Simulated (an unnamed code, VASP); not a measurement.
**Rb2Pt in VASP and in the unnamed code**

Contents of INCAR:

```
SYSTEM = Rb2Pt
PREC = Accurate
ENCUT = 600
EDIFF = 1E-7
ISMEAR = 0
SIGMA = 0.1
LREAL = .False.
LASPH = .True.
NELM = 60
ALGO = Normal
ISIF = 3
LWAVE = .False.
LCHARG = .False.
GGA = PE
IBRION = 2
NSW = 90
EDIFFG = -0.04
```

Contents of KPOINTS:

```
regular mesh
0
Gamma
  6 6 2
  0 0 0
```

POSCAR

```
Rb2Pt
1.0
    4.7367731000      0.0000000000      0.0000000000
   -2.3683865500      4.1021658400      0.0000000000
    0.0000000000      0.0000000000      9.9038595200
Rb Pt
2 1
Direct
    0.6666666700      0.3333333300      0.7117676800
    0.3333333300      0.6666666700      0.2882323200
    0.0000000000      0.0000000000      0.0000000000
```

Input for the unnamed code:

```yaml
crystal:
  lattice:
    - [4.7367731, 0.0, 0.0]
    - [-2.36838655, 4.10216584, 0.0]
    - [0.0, 0.0, 9.90385952]
  atoms:
    - { symbol: Rb, position: [0.66666667, 0.33333333, 0.71176768] }
    - { symbol: Rb, position: [0.33333333, 0.66666667, 0.28823232] }
    - { symbol: Pt, position: [0.0, 0.0, 0.0] }
basis:
  ecutwfc: 420
kpoints:
  mp_grid: { grid: [6, 6, 2] }
hamiltonian:
  xc: pbe
scf:
  occupations: { method: gaussian, width: 0.1 }
  lower_state_search: "off"
output:
  forces: true
  stress: true
  eigenvalues: true
relax:
  adjacent_minimum: "off"
  f_tol: 0.04
  max_steps: 70
  cell: { stress_tol: 0.4 }
```

Alike in both runs: task relaxation of cell and atoms; functional PBE; k mesh 6 × 6 × 2; occupations gaussian, width 0.1 eV; no spin polarisation.

```csv
,VASP,unnamed code
version,VASP 6.6.1,unnamed code
potentials or method,"VASP PAW PBE potentials, release 64 (Rb_sv, Pt), cutoff 600 eV","scalar-relativistic, plane waves, PAW"
valence electrons in the cell,28,36
```

The unnamed code gave:

* gap on the k mesh at the Fermi level, each at its own relaxed structure (eV): 0.58
* relaxed volume (Å³/atom): 64.52
* relaxed cell length with the largest relative difference (Å): 8.260

Q: Estimate VASP's values.

A: gap on the k mesh at the Fermi level, each at its own relaxed structure (eV): 0.52; relaxed volume (Å³/atom): 51.35; relaxed cell length with the largest relative difference (Å): 6.634.

One of these differences is far larger than is usual between the two programs; its cause wasn't traced. VASP's potentials hold 28 valence electrons a cell and the unnamed code's 36, so a difference there can come from the potentials and not from the codes.

Spin-orbit coupling is off throughout. Noted on VASP's run: the volume moved by over 15 %.

Time and hardware:

- unnamed code: 38 s of wall time on 1 thread of an Arm Neoverse V1, started by `dft run input.yaml --threads 1 --pin off --max-ram 2048MiB --backend cpu --events-out ev --progress --plain --runs-dir out`.

Each run was timed once on a host shared with other jobs, which can slow it. The unnamed code's time covers its whole relaxation, of 9 steps. The unnamed code was a development build.
